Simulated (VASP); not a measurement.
Runs of VASP 6.6.1 on KF. The structure is that of space group Pm-3m (No. 221), or close to it. The cells are those of the table. 

```tsv
task	level	potentials or basis	cell	gap on the mesh (eV)	pressure (GPa)	relaxed volume (Å³/atom)
relaxation of cell and atoms	PBEsol+D3(BJ)	VASP PAW PBE potentials, release 64 (K_sv, F)	relaxed from a = 3.259 Å, 2 atoms	7.05	0.0	15.25
relaxation of cell and atoms	LDA	VASP PAW LDA potentials, release 64 (K_sv, F)	relaxed from a = 3.259 Å, 2 atoms	7.19	0.1	14.70
single point	PBEsol+D3(BJ)	VASP PAW PBE potentials, release 64 (K_sv, F)	a = 3.123 Å, 2 atoms	7.05	0.1	-
single point	LDA	VASP PAW LDA potentials, release 64 (K_sv, F)	a = 3.083 Å, 2 atoms	(a)	0.3	-
relaxation of cell and atoms	BLYP+D3(BJ)	VASP PAW PBE potentials, release 64 (K_sv, F)	relaxed from a = 3.259 Å, 2 atoms	6.96	0.0	(b)
```

Alike in all rows: no spin polarisation; k mesh 5 × 5 × 5; cutoff (eV) 600; smearing gaussian 0.01 eV.

Q: Fill in the values left out.

A: (a) 7.21; (b) 16.02.

Caveats: the PAW data sets were made with another functional, which shifts forces and pressure a little (at least some runs); the volume moved by over 15 % at a fixed basis, so the end points are rough (at least some runs).

Wall times with 2 atoms in the input: LDA single point, 6.6 s; PBEsol+D3(BJ) single point, 7.5 s; LDA cell relaxation, 15 s; PBEsol+D3(BJ) cell relaxation, 23 s; BLYP+D3(BJ) cell relaxation, 36 s. They ran on one MPI rank of Intel Xeon Platinum 8259CL (Skylake/Cascade Lake). Each time covers all that its run computed. The hosts were shared, so the times are rough.
